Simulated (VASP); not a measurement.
A run of VASP 6.6.1:

Contents of INCAR:

```
PREC = Accurate
ENCUT = 500
EDIFF = 1E-6
ISMEAR = 0
SIGMA = 0.1
LREAL = False
LASPH = True
NELM = 120
ALGO = Normal
ISIF = 2
LWAVE = False
LCHARG = False
GGA = PE
NBANDS = 27
GGA_COMPAT = False
```

File KPOINTS:

```
Automatic mesh
0
Gamma
  4 4 4
```

POSCAR

```
Na3ScSe
1.0
    5.5436191890      0.0000000000      0.0000000000
    0.0000000000      5.5436191890      0.0000000000
    0.0000000000      0.0000000000      5.5436191890
Na Sc Se
3 1 1
Direct
    0.5000000000      0.0000000000      0.5000000000
    0.0000000000      0.5000000000      0.5000000000
    0.5000000000      0.5000000000      0.0000000000
    0.0000000000      0.0000000000      0.0000000000
    0.5000000000      0.5000000000      0.5000000000
```

Potentials or basis: VASP PAW PBE potentials, release 64 (Na_pv, Sc_sv, Se).

The run is started by

```console
$ cat potpaw_PBE.64/Na_pv/POTCAR potpaw_PBE.64/Sc_sv/POTCAR potpaw_PBE.64/Se/POTCAR > POTCAR
$ mpirun -np 1 vasp_std > vasp.out
```

Hardware: 1 thread of Intel Xeon 8481C, on a shared host.

Estimate the wall time of this run.

Wall time 48 s on 1 thread of Intel Xeon 8481C, with other jobs on the host, peak memory 0.26 GiB. Counts: scf iterations 18, k points 10.
